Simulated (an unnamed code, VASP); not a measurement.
## CuO in VASP and in the unnamed code

File INCAR:

```
PREC = Accurate ; ENCUT = 520
EDIFF = 1E-6 ; ISMEAR = 0
SIGMA = 0.05 ; LREAL = F
LASPH = T ; NELM = 150
ALGO = Normal ; ISIF = 2
LWAVE = F ; LCHARG = F
ISPIN = 2 ; MAGMOM = 1 1 1 1 0 0 0 0
LORBIT = 11 ; LMAXMIX = 4
LDAU = T ; LDAUTYPE = 2
LDAUL = 2 -1 ; LDAUU = 4 0
LDAUJ = 0 0 ; LDAUPRINT = 1
GGA = PE ; NBANDS = 48
```

File KPOINTS:

```
regular mesh
0
Gamma
  4 4 3
```

Contents of POSCAR:

```
CuO
1.0
    4.1744183809      0.0000000000      0.3305692766
    0.0000000000      4.1521210885      0.0000000000
   -0.4124906359      0.0000000000      5.2015957572
Cu O
4 4
Direct
    0.2500000000      0.2500000000      0.0000000000
    0.2500000000     -0.2500000000      0.5000000000
    0.7500000000      0.7500000000      0.0000000000
    0.7500000000      0.2500000000      0.5000000000
    0.5000000000     -0.0000352668      0.2500000000
    0.5000000000      0.0000352668      0.7500000000
    1.0000000000      0.4999647332      0.2500000000
    1.0000000000      0.5000352668      0.7500000000
```

Input for the unnamed code:

```yaml
crystal:
  lattice:
    - [4.1744183809, 0.0, 0.3305692766]
    - [0.0, 4.1521210885, 0.0]
    - [-0.4124906359, 0.0, 5.2015957572]
  atoms:
    - { symbol: Cu, position: [0.25, 0.25, 0.0], spin: 1.0 }
    - { symbol: Cu, position: [0.25, -0.25, 0.5], spin: 1.0 }
    - { symbol: O, position: [0.5, -3.52668e-05, 0.25] }
    - { symbol: O, position: [0.5, 3.52668e-05, 0.75] }
    - { symbol: Cu, position: [0.75, 0.75, 0.0], spin: 1.0 }
    - { symbol: Cu, position: [0.75, 0.25, 0.5], spin: 1.0 }
    - { symbol: O, position: [1.0, 0.4999647332, 0.25] }
    - { symbol: O, position: [1.0, 0.5000352668, 0.75] }
basis:
  ecutwfc: 420
  ecutrho_ratio: 4
kpoints:
  mp_grid: { grid: [4, 4, 3] }
hamiltonian:
  xc: pbe
  hubbard: { sites: [{ species: Cu, l: d, u_eff: 4.0 }] }
scf:
  occupations: { method: gaussian, width: 0.05 }
output:
  forces: true
  stress: true
  eigenvalues: true
  populations: true
  hubbard: { sites: [{ species: Cu, l: d }] }
magnetization:
  spin_polarized: true
```

Alike in both runs: task single point; functional PBE; k mesh 4 × 4 × 3; occupations gaussian, width 0.05 eV; collinear spin; Hubbard terms Cu d U = 4.0 eV.

```csv
,VASP,unnamed code
version,VASP 6.6.1,unnamed code
potentials or method,"VASP PAW PBE potentials, release 64 (Cu, O)","scalar-relativistic, plane waves, PAW"
plane-wave cutoff (eV),520,420
valence electrons in the cell,68,100
```

```tsv
	VASP	unnamed code	unnamed code less VASP
gap on the k mesh at the Fermi level (eV)	none	none	-
pressure (GPa)	-2.7	0.0	+2.64
net moment per atom (μB)	0.49	0.46	-0.026
size of the moment on the site where the two differ most (μB)	0.63	0.58	-0.053
```

Site moments also hang on the region over which each program counts them. The programs project onto different local orbitals, so the same U acts differently, and such runs can settle in different states. A gap of «none» marks a metal or a gap that the smearing closes. VASP's potentials hold 68 valence electrons a cell and the unnamed code's 100, so a difference there can come from the potentials and not from the codes. The unnamed code's warnings: filled band counts differ across k points.

The k mesh is coarse, so the values compare programs but aren't converged.

How long it took:

- unnamed code: 11 s of wall time on 4 threads of an Arm Neoverse V2, started by `dft run input.yaml --threads 4 --pin off --max-ram 10240MiB --backend cpu --events-out ev --progress --plain --runs-dir out`.

Each run was timed once on a host shared with other jobs, which can slow it. A run may also have computed things that aren't shown. The unnamed code was a development build.
